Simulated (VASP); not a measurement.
# Cu (Fm-3m) in VASP: single point with PBE

Aim: the single point of Cu with PBE.

Everything below comes from runs of VASP 6.6.1. Logs are shortened: lines on timing, memory, paths and dates and some standing lists are left out, and cuts for length are marked.

**1. The cell of the first run**

Symmetry: Fm-3m, No. 225, cubic system. Conventional cell: a = 3.574 Å, b = 3.574 Å, c = 3.574 Å, α = 90.00°, β = 90.00°, γ = 90.00°. Within 3.3 Å of Cu (site symmetry m-3m) lie 12 Cu at 2.53 Å.

**2. Single point, PBE**

INCAR reads:

```
SYSTEM = Cu
ALGO = Normal ; EDIFF = 1E-6
ENCUT = 600 ; GGA = PE
GGA_COMPAT = .False. ; ISIF = 2
ISMEAR = 0 ; LASPH = .True.
LCHARG = .True. ; LELF = .True.
LREAL = .False. ; LVHAR = .True.
LWAVE = .False. ; NBANDS = 12
NELM = 120 ; PREC = Accurate
SIGMA = 0.1
```

KPOINTS reads:

```
k-points
0
Gamma
  20 20 20
  0 0 0
```

POSCAR reads:

```
Cu
1.0
    0.0000000000      1.7869228929      1.7869228929
    1.7869228929      0.0000000000      1.7869228929
    1.7869228929      1.7869228929      0.0000000000
Cu
1
Direct
    0.0000000000      0.0000000000      0.0000000000
```

Potentials or basis: VASP PAW PBE potentials, release 64 (Cu).

Command:

```console
$ cat potpaw_PBE.64/Cu/POTCAR > POTCAR
$ mpirun -np 1 vasp_std > vasp.out
```

OUTCAR:

```text
SYSTEM = Cu
   EDIFF = 1E-6
   ENCUT = 600
   GGA = PE
   ISIF = 2
   ISMEAR = 0
   LASPH = .True.
   LREAL = .False.
   NELM = 120
   PREC = Accurate

 ion  position               nearest neighbor table
   1  0.000  0.000  0.000-

  LATTYP: Found a face centered cubic cell.
 ALAT       =     3.5738457858

  Lattice vectors:

 A1 = (   0.0000000000,   1.7869228929,   1.7869228929)
 A2 = (   1.7869228929,   0.0000000000,   1.7869228929)
 A3 = (   1.7869228929,   1.7869228929,   0.0000000000)

Analysis of symmetry for initial positions (statically):
=====================================================================
 Subroutine PRICEL returns:
 Original cell was already a primitive cell.

 Routine SETGRP: Setting up the symmetry group for a
 face centered cubic supercell.

 Subroutine GETGRP returns: Found 48 space group operations
 (whereof 48 operations were pure point group operations)
 out of a pool of 48 trial point group operations.

The static configuration has the point symmetry O_h .

Analysis of symmetry for dynamics (positions and initial velocities):
=====================================================================
 Subroutine PRICEL returns:
 Original cell was already a primitive cell.

 Routine SETGRP: Setting up the symmetry group for a
 face centered cubic supercell.

 Subroutine GETGRP returns: Found 48 space group operations
 (whereof 48 operations were pure point group operations)
 out of a pool of 48 trial point group operations.

The dynamic configuration has the point symmetry O_h .

 Subroutine INISYM returns: Found 48 space group operations
 (whereof 48 operations are pure point group operations),
 and found     1 'primitive' translations

----------------------------------------------------------------------------------------

                                     Primitive cell

  volume of cell :      11.4116

  direct lattice vectors                    reciprocal lattice vectors
     0.000000000  1.786922893  1.786922893    -0.279810619  0.279810619  0.279810619
     1.786922893  0.000000000  1.786922893     0.279810619 -0.279810619  0.279810619
     1.786922893  1.786922893  0.000000000     0.279810619  0.279810619 -0.279810619

  length of vectors
     2.527090590  2.527090590  2.527090590     0.484646208  0.484646208  0.484646208

  position of ions in fractional coordinates (direct lattice)
     0.000000000  0.000000000  0.000000000

  ion indices of the primitive-cell ions
   primitive index   ion index
                 1           1

----------------------------------------------------------------------------------------

 KPOINTS: k-points

Automatic generation of k-mesh.
 Grid dimensions read from file:
 generate k-points for:   20   20   20

 Generating k-lattice:

  Cartesian coordinates                     Fractional coordinates (reciprocal lattice)
    -0.013990531  0.013990531  0.013990531     0.050000000  0.000000000  0.000000000
     0.013990531 -0.013990531  0.013990531     0.000000000  0.050000000  0.000000000
     0.013990531  0.013990531 -0.013990531     0.000000000  0.000000000  0.050000000

  Length of vectors
     0.024232310  0.024232310  0.024232310

  Shift w.r.t. Gamma in fractional coordinates (k-lattice)
     0.000000000  0.000000000  0.000000000

 Subroutine IBZKPT returns following result:
 ===========================================

 Found    256 irreducible k-points:

 Following reciprocal coordinates:
            Coordinates               Weight
  0.000000  0.000000  0.000000      1.000000
  0.050000  0.000000  0.000000      8.000000
  0.100000  0.000000  0.000000      8.000000
  0.150000  0.000000  0.000000      8.000000
  0.200000  0.000000  0.000000      8.000000
  0.250000  0.000000  0.000000      8.000000
[... 16 lines left out ...]
 -0.400000  0.050000  0.000000     24.000000
 -0.350000  0.050000  0.000000     24.000000
 [... further k-points ...]
   k-points           NKPTS =    256   k-points in BZ     NKDIM =    256   number of bands    NBANDS=     12
   number of dos      NEDOS =    301   number of ions     NIONS =      1
   total plane-waves  NPLWV =   8000
   dimension x,y,z NGX =    20 NGY =   20 NGZ =   20
   dimension x,y,z NGXF=    40 NGYF=   40 NGZF=   40
   ions per type =               1
   NGX,Y,Z   is equivalent  to a cutoff of  13.16, 13.16, 13.16 a.u.
   NGXF,Y,Z  is equivalent  to a cutoff of  26.31, 26.31, 26.31 a.u.
 SYSTEM =  Cu
   PREC   = accura    normal or accurate (medium, high low for compatibility)
   ISTART =      0    job   : 0-new  1-cont  2-samecut
   ICHARG =      2    charge: 1-file 2-atom 10-const
   ISPIN  =      1    spin polarized calculation?
   LNONCOLLINEAR =      F non collinear calculations
   LSORBIT =      F    spin-orbit coupling
   LASPH  =      T    aspherical Exc in radial PAW
   ENCUT  =  600.0 eV  44.10 Ry    6.64 a.u.   5.05  5.05  5.05*2*pi/ulx,y,z
   NELM   =    120;   NELMIN=  2; NELMDL= -5     # of ELM steps
   EDIFF  = 0.1E-05   stopping-criterion for ELM
   LREAL  =      F    real-space projection
   EDIFFG = 0.1E-04   stopping-criterion for IOM
   NSW    =      0    number of steps for IOM
   IBRION =     -1    ionic relax: 0-MD 1-quasi-New 2-CG
   NFREE  =      0    steps in history (QN), initial steepest desc. (CG)
   ISIF   =      2    stress and relaxation
   ISYM   =      2    0-nonsym 1-usesym 2-fastsym
   POTIM  = 0.5000    time-step for ionic-motion
   TEBEG  =    0.0;   TEEND  =   0.0 temperature during run
   PSTRESS=    0.0 pullay stress
   NELECT =      11.0000    total number of electrons
   NUPDOWN=      -1.0000    fix difference up-down
   EMIN   =  10.00;   EMAX   =-10.00  energy-range for DOS
   EFERMI =   0.00;   METHOD = LEGACY
   ISMEAR =     0;   SIGMA  =   0.10  broadening in eV -4-tet -1-fermi 0-gaus
   EFERMI_NEDOS =   21; number of points for ismear=-14 and -15
   IALGO  =     38    algorithm
   IMIX   =      4    mixing-type and parameters
     AMIX     =   0.40;   BMIX     =  1.00
     AMIX_MAG =   1.60;   BMIX_MAG =  1.00
  volume/ion in A,a.u.               =      11.41        77.01
  Fermi-wavevector in a.u.,A,eV,Ry     =   1.617173  3.056015 35.582633  2.615250
  Thomas-Fermi vector in A             =   2.711641
   LORBIT       =      0    0 simple, 1 ext, 2 COOP (PROOUT), +10 PAW based schemes
   GGA     = PE    functional components
   LHFCALC =     F    Hartree Fock is set to
   AEXX    =    0.0000 exact exchange contribution
   IVDW    =     0    specifies the selected vdW correction
   LEPSILON=     F    determine dielectric tensor
   LRPA    =     F    only Hartree local field effects (RPA)
 non-spin polarized calculation
 Gauss-broadening in eV      SIGMA  =   0.10
  energy-cutoff  :      600.00
  volume of cell :       11.41
 maximum number of plane-waves:       392
   NGX =  9   NGY =  9   NGZ =  9

 number of electron      11.0000013 magnetization

 Free energy of the ion-electron system (eV)
  ---------------------------------------------------
  ext. energy  EPLUGINS =         0.00000000
  ---------------------------------------------------
  free energy    TOTEN  =        -3.71537356 eV

  energy without entropy =       -3.71410169  energy(sigma->0) =       -3.71473762

 E-fermi :   7.9954     XC(G=0): -12.9264

 val. band max:        7.9936778863   @ k =   0.5000   0.2500   0.1000
 cond. band min:       8.0447680743   @ k =  -0.4500   0.1000   0.0000
 fundamental gap:      0.0510901880
 Fermi energy:         7.9954388736

 k-point     1 :       0.0000    0.0000    0.0000
  band No.  band energies     occupation
      1      -1.5969      2.00000
      2       4.8858      2.00000
      3       4.8858      2.00000
      4       4.8858      2.00000
      5       5.7530      2.00000
      6       5.7530      2.00000
      7      30.8874      0.00000
      8      33.8014      0.00000
      9      33.8014      0.00000
     10      33.8014      0.00000
     11      36.3261      0.00000
     12      36.3261      0.00000

 k-point     2 :       0.0500    0.0000    0.0000
  band No.  band energies     occupation
      1      -1.5035      2.00000
      2       4.8651      2.00000
      3       4.9041      2.00000
      4       4.9041      2.00000
      5       5.7455      2.00000
      6       5.7455      2.00000
      7      30.4296      0.00000
      8      32.5107      0.00000
      9      33.4936      0.00000
     10      33.4936      0.00000
     11      36.7629      0.00000
     12      36.7629      0.00000

 k-point     3 :       0.1000    0.0000    0.0000
  band No.  band energies     occupation
      1      -1.2256      2.00000
      2       4.8076      2.00000
      3       4.9533      2.00000
      4       4.9533      2.00000
      5       5.7288      2.00000
      6       5.7288      2.00000
      7      28.4788      0.00000
      8      31.7407      0.00000
      9      32.8972      0.00000
     10      32.8972      0.00000
     11      37.7097      0.00000
     12      37.7097      0.00000
[... 286 lines left out ...]
 k-point    23 :      -0.4000    0.0500    0.0000
  band No.  band energies     occupation
      1       2.6358      2.00000
      2       4.8586      2.00000
      3       4.9077      2.00000
      4       5.6228      2.00000
      5       6.2209      2.00000
      6       6.6913      2.00000
      7      13.6328      0.00000
      8      28.2519      0.00000
      9      30.1957      0.00000
     10      31.0137      0.00000
     11      33.9072      0.00000
     12      35.3192      0.00000

 k-point    24 :      -0.3500    0.0500    0.0000
  band No.  band energies     occupation
      1       2.2859      2.00000
      2       4.9121      2.00000
      3       4.9543      2.00000
      4       5.0799      2.00000
      5       6.0847      2.00000
      6       6.3790      2.00000
      7      15.5073      0.00000
      8      28.2067      0.00000
      9      30.5851      0.00000
     10      31.7589      0.00000
     11      33.9821      0.00000
     12      35.7800      0.00000

 [... further k-points ...]

------------------------ aborting loop because EDIFF is reached ----------------------------------------

  FORCE on cell =-STRESS in cart. coord.  units (eV):
  Direction    XX          YY          ZZ          XY          YZ          ZX
  --------------------------------------------------------------------------------------
  -------------------------------------------------------------------------------------
  Total        0.5687634      0.5687634      0.5687634      0.0000000      0.0000000      0.0000000
  in kB       79.8536583     79.8536583     79.8536583      0.0000000      0.0000000      0.0000000
  external PRESSURE =      79.8536583 kB  Pullay stress =       0.0000000 kB

 VOLUME and BASIS-vectors are now :
 -----------------------------------------------------------------------------
  energy-cutoff  :      600.00
  volume of cell :       11.41
      direct lattice vectors                 reciprocal lattice vectors
     0.000000000  1.786922893  1.786922893    -0.279810619  0.279810619  0.279810619
     1.786922893  0.000000000  1.786922893     0.279810619 -0.279810619  0.279810619
     1.786922893  1.786922893  0.000000000     0.279810619  0.279810619 -0.279810619

 POSITION                                       TOTAL-FORCE (eV/Angst)
 -----------------------------------------------------------------------------------
      0.00000      0.00000      0.00000         0.000000      0.000000      0.000000
 -----------------------------------------------------------------------------------
    total drift:                                0.000000      0.000000      0.000000

  FREE ENERGIE OF THE ION-ELECTRON SYSTEM (eV)
  ---------------------------------------------------
  free  energy   TOTEN  =        -3.7153735568 eV

  energy  without entropy=       -3.7141016901  energy(sigma->0) =       -3.71473762
```

It took 21 s on 1 thread of Intel Xeon 8481C, shared host; peak memory 0.16 GiB.

Results:

```
Free energy            : -3.7154 eV
Pressure               : 8.0 GPa
Band gap on the k mesh : zero (an odd number of electrons rules out a gap without spin polarisation)
```

Caveat: the cell stands under pressure.

The gap in the log of VASP goes by the Fermi energy; the results here count the filled bands.